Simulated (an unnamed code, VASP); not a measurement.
Two plane-wave programs on CdI2

```
Cd I
1.0
     4.28935    0.00000    0.00000
    -2.14468    3.71469    0.00000
     0.00000    0.00000   36.37279
Cd I
5 10
Cartesian
  2.1447 1.2382 29.1036
  0.0000 0.0000 14.5515
  0.0000 2.4765 7.2692
  0.0000 0.0000 21.8213
  0.0000 0.0000 0.0000
  2.1447 1.2382 34.6517
  0.0000 2.4765 1.7211
  2.1447 1.2382 5.5490
  0.0000 2.4765 16.2699
  0.0000 2.4765 30.8238
  2.1447 1.2382 12.8280
  0.0000 0.0000 27.3814
  0.0000 2.4765 23.5448
  2.1447 1.2382 20.1029
  0.0000 0.0000 8.9914
```

Alike in both runs: task electric field gradients; functional PBE; k mesh 8 × 8 × 1; occupations fermi-dirac, width 0.02 eV; no spin polarisation.

```csv
,VASP,unnamed code
version,VASP 6.6.1,unnamed code
potentials or method,"VASP PAW PBE potentials, release 64 (Cd, I)","plane-wave PAW, scalar-relativistic"
plane-wave cutoff (eV),400,420
valence electrons in the cell,130,270
```

The unnamed code gave:

```
gap on the k mesh at the Fermi level (eV)                     : 2.36
pressure (GPa)                                                : 0.6
traceless stress, the component that is largest in VASP (GPa) : -0.09
rms of the force components (eV/Å)                            : 0.020
size of Vzz on the site where it differs most (V/Å²)          : 61.3
```

Estimate VASP's values.

gap on the k mesh at the Fermi level (eV): 2.35; pressure (GPa): 0.5; traceless stress, the component that is largest in VASP (GPa): -0.10; rms of the force components (eV/Å): 0.029; size of Vzz on the site where it differs most (V/Å²): 60.0.

Atom by atom the forces differ by 0.009 eV/Å (rms over components). VASP's potentials hold 130 valence electrons a cell and the unnamed code's 270, so a difference there can come from the potentials and not from the codes.

Neither program's run includes spin-orbit coupling.

How long it took:

- unnamed code: 59 s of wall time on 1 thread of an Intel Xeon Platinum 8375C (Ice Lake), started by `dft run input.yaml --threads 1 --pin off --max-ram 3072MiB --backend cpu --events-out ev --progress --plain --runs-dir out`.

Each run was timed once on a shared host, so it is rough. A time includes anything else that the run computed. The unnamed code was a development build.
